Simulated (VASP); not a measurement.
Si16C16O (a cell with a defect), 33 atoms in the cell. The cell holds a defect, 33 atoms: a = 7.586 Å, b = 7.586 Å, c = 7.586 Å, α = 109.47°, β = 109.47°, γ = 109.47°. 

| Item | Value |
| --- | --- |
| Program | VASP 6.6.1 |
| Task | single point |
| Functional | PBE |
| Potentials or basis | VASP PAW PBE potentials, release 64 (Si, C, O) |
| Cutoff | 520 eV |
| k mesh | 1 × 1 × 1, shifted |
| Occupations | fermi-dirac, width 0.01 eV |
| Spin | no spin polarisation |
| Dipole correction | no |
| Further INCAR settings | LREAL = Auto; ALGO = Normal; EDIFF = 1e-06; NBANDS = 89 |

Potentials or basis: VASP PAW PBE potentials, release 64 (Si, C, O).

Command:

```sh
$ cat potpaw_PBE.64/Si/POTCAR potpaw_PBE.64/C/POTCAR potpaw_PBE.64/O/POTCAR > POTCAR
$ mpirun -np 1 vasp_std > vasp.out
```

Hardware: 1 thread of Intel Xeon 8481C, with other jobs on the host.

Question: Estimate the wall time of this run.

Answer: Run time: 100 s on 1 thread of Intel Xeon 8481C (shared host), peak memory 0.4 GiB. Counts: scf iterations 15, k points 1.
